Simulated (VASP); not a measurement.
Input of a VASP 6.6.1 run:

INCAR

```
SYSTEM = InAs
ALGO = Normal
EDIFF = 1E-6
ENCUT = 500
GGA = PS
GGA_COMPAT = .False.
ISIF = 2
ISMEAR = -1
LASPH = .True.
LCHARG = .True.
LELF = .True.
LREAL = .False.
LVHAR = .True.
LWAVE = .False.
NBANDS = 16
NELM = 120
PREC = Accurate
SIGMA = 0.1
```

Contents of KPOINTS:

```
k-points
0
Gamma
  8 8 8
  0 0 0
```

POSCAR

```
InAs
1.0
    0.0000000000      3.0180000000      3.0180000000
    3.0180000000      0.0000000000      3.0180000000
    3.0180000000      3.0180000000      0.0000000000
In As
1 1
Direct
    0.0000000000      0.0000000000      0.0000000000
    0.2500000000      0.2500000000      0.2500000000
```

Potentials or basis: VASP PAW PBE potentials, release 64 (In_d, As).

Launch:

```sh
$ cat potpaw_PBE.64/In_d/POTCAR potpaw_PBE.64/As/POTCAR > POTCAR
$ mpirun -np 1 vasp_std > vasp.out
```

Task: What does it give for the band gap on the k mesh?

Result: Zero (filled and empty bands touch).

Task: What does it give for the pressure?

Result: 1.6 GPa.

Caveat: semilocal functionals underestimate gaps, and a narrow one can read as zero; the PAW data sets were made with another functional, which shifts forces and pressure a little; spin-orbit coupling is left out, which moves the levels of the heavy elements.

Cost: the PBEsol single point behind this (2 atoms in its input) needed 32 s of wall time on one MPI rank of Intel Xeon 8481C. The host was shared with other jobs, which can slow a run.
